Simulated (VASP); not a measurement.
Wanted: the native input for a VASP 6.6.1 run.

```
Task                   : single point
Functional             : r2SCAN
Potentials or basis    : VASP PAW PBE potentials, release 64 (Ga_d, Mn_pv)
Cutoff                 : 520 eV
k mesh                 : 12 × 12 × 12
Occupations            : gaussian, width 0.1 eV
Spin                   : no spin polarisation
Dipole correction      : no
Further INCAR settings : ALGO = Normal; EDIFF = 1e-06; NBANDS = 34
```

MnGa3:

```
Ga Mn
1.0
     0.00000    3.24670    3.24670
     3.24670    0.00000    3.24670
     3.24670    3.24670    0.00000
Ga Mn
3 1
Direct
  0.25000 0.25000 0.25000
  0.75000 0.75000 0.75000
  0.50000 0.50000 0.50000
  0.00000 0.00000 0.00000
```

The input as run:

POSCAR

```
MnGa3
1.0
    0.0000000000      3.2467030344      3.2467030344
    3.2467030344      0.0000000000      3.2467030344
    3.2467030344      3.2467030344      0.0000000000
Ga Mn
3 1
Direct
    0.2500000000      0.2500000000      0.2500000000
    0.7500000000      0.7500000000      0.7500000000
    0.5000000000      0.5000000000      0.5000000000
    0.0000000000      0.0000000000      0.0000000000
```

INCAR.step1

```
PREC     = Accurate       # precision mode
ENCUT    = 520            # plane-wave cutoff, eV
ISMEAR   = 0              # smearing method
SIGMA    = 0.1            # smearing width, eV
LREAL    = F              # projectors in reciprocal space
LASPH    = T              # aspherical terms in the spheres
NELM     = 60             # most SCF steps
NBANDS   = 34             # bands
GGA      = PE             # functional
ALGO     = Normal         # electronic algorithm
EDIFF    = 1E-4           # SCF threshold, eV
LWAVE    = T              # write WAVECAR
LCHARG   = F              # write CHGCAR
```

INCAR.step2

```
PREC     = Accurate       # precision mode
ENCUT    = 520            # plane-wave cutoff, eV
EDIFF    = 1E-6           # SCF threshold, eV
ISMEAR   = 0              # smearing method
SIGMA    = 0.1            # smearing width, eV
LREAL    = F              # projectors in reciprocal space
LASPH    = T              # aspherical terms in the spheres
NELM     = 60             # most SCF steps
ALGO     = Normal         # electronic algorithm
ISIF     = 2              # what is computed and relaxed
LWAVE    = F              # write WAVECAR
LCHARG   = F              # write CHGCAR
METAGGA  = R2SCAN         # meta-GGA
LMIXTAU  = T            
NBANDS   = 34             # bands
ISTART   = 1
```

KPOINTS

```
Automatic mesh
0
Gamma
  12 12 12
```

Potentials or basis: VASP PAW PBE potentials, release 64 (Ga_d, Mn_pv).

Command:

```bash
$ cat potpaw_PBE.64/Ga_d/POTCAR potpaw_PBE.64/Mn_pv/POTCAR > POTCAR
$ cp INCAR.step1 INCAR
$ mpirun -np 1 vasp_std > vasp.out
$ cp INCAR.step2 INCAR
$ mpirun -np 1 vasp_std > vasp.out
```

Results of the run:

```
Pressure               : -12.9 GPa
Band gap on the k mesh : zero (bands 26 and 27 overlap by 0.65 eV)
```

Caveat: the cell stands under tension; the PAW data sets were made with another functional, which shifts forces and pressure a little; the run has no spin polarisation.

Wall time 6.3 min on 1 thread of Intel(R) Xeon(R) 6975P-C (Granite Rapids) (shared host), peak memory 0.3 GiB.
